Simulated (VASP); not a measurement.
Here is a VASP 6.6.1 calculation.

The input INCAR:

```
ALGO = Normal
EDIFF = 1E-6
ENCUT = 600
GGA = PE
GGA_COMPAT = False
ISIF = 2
ISMEAR = 0
LASPH = True
LCHARG = False
LMAXMIX = 4
LORBIT = 11
LORBMOM = True
LREAL = False
LSORBIT = True
LWAVE = False
MAGMOM = 0 0 0 0 0 0
NBANDS = 30
NELM = 200
PREC = Accurate
SIGMA = 0.05
```

KPOINTS

```
k-points
0
Gamma
  10 10 8
```

File POSCAR:

```
WC
1.0
    2.9009900485      0.0000000000      0.0000000000
   -1.4504950242      2.5123310781      0.0000000000
    0.0000000000      0.0000000000      2.8280461283
W C
1 1
Direct
    0.0000000000      0.0000000000      0.0000000000
    0.6666666667      0.3333333333      0.5000000000
```

Potentials or basis: VASP PAW PBE potentials, release 64 (W_sv, C).

Launch:

```sh
$ cat potpaw_PBE.64/W_sv/POTCAR potpaw_PBE.64/C/POTCAR > POTCAR
$ mpirun -np 1 vasp_ncl > vasp.out
```

Q: Estimate the pressure.

A: 10.2 GPa.

Q: Predict the net moment.

A: 0.00 μB per cell.

Moments on the atoms (μB; x, y, z):
```
W   0.00 0.00 0.00
C   0.00 0.00 0.00
```

Caveat: the cell stands under pressure.

The PBE single point with spin-orbit coupling behind this (2 atoms in its input) took 88 s of wall time on one MPI rank of Intel Xeon (Emerald Rapids). The host was shared with other jobs.
